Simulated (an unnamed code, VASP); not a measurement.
Two plane-wave programs on Te

```
Te
1.0
     5.59599    0.00000    0.00000
     0.82655    5.04971    0.00000
     0.10649   -1.65278    4.75923
Te
4
Direct
  0.14008 0.54317 0.96057
  0.88095 0.49135 0.65732
  0.07812 0.18822 0.25070
  0.48371 0.69840 0.24263
```

Alike in both runs: task relaxation of cell and atoms; functional PBE; k mesh 4 × 4 × 4; occupations gaussian, width 0.1 eV; no spin polarisation.

```csv
,VASP,unnamed code
version,VASP 6.6.1,unnamed code
potentials or method,"VASP PAW PBE potentials, release 64 (Te), cutoff 600 eV","scalar-relativistic, plane waves, PAW"
valence electrons in the cell,24,64
```

```csv
,VASP,unnamed code,unnamed code less VASP
"gap on the k mesh at the Fermi level, each at its own relaxed structure (eV)",0.24,0.26,+0.024
relaxed volume (Å³/atom),46.38,39.51,-6.875
relaxed cell length with the largest relative difference (Å),6.377,6.094,-0.2821
```

One of these differences is far larger than is usual between the two programs; its cause wasn't traced. VASP's potentials hold 24 valence electrons a cell and the unnamed code's 64, so a difference there can come from the potentials and not from the codes.

Spin-orbit coupling is off throughout. Noted on VASP's run: the volume moved by over 15 %.
